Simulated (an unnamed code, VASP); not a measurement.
# Co: VASP beside the unnamed code

```
Co
1.0
     0.00000    3.25794    3.25794
     3.25794    0.00000    3.25794
     3.25794    3.25794    0.00000
Co
6
Direct
  0.25000 0.25000 0.25000
  0.00000 0.00000 0.00000
  0.62500 0.62500 0.12500
  0.62500 0.12500 0.62500
  0.12500 0.62500 0.62500
  0.62500 0.62500 0.62500
```

Alike in both runs: functional PBE; k mesh 6 × 6 × 6; occupations gaussian, width 0.1 eV; collinear spin.

The unnamed code relaxed the structure, and its values are those at the end. VASP's run is a single point on that final structure, the one shown.

```csv
,VASP,unnamed code
version,VASP 6.6.1,unnamed code
potentials or method,"VASP PAW PBE potentials, release 64 (Co_sv)","scalar-relativistic, plane waves, PAW"
plane-wave cutoff (eV),690,420
valence electrons in the cell,102,102
```

```tsv
	VASP	unnamed code	unnamed code less VASP
gap on the k mesh at the Fermi level (eV)	none	none	-
pressure (GPa)	-0.9	0.3	+1.19
net moment per atom (μB)	1.77	1.77	+0.004
size of the moment on the site where the two differ most (μB)	1.86	1.87	+0.012
```

Site moments also hang on the region over which each program counts them. A gap of «none» marks a metal or a gap that the smearing closes.
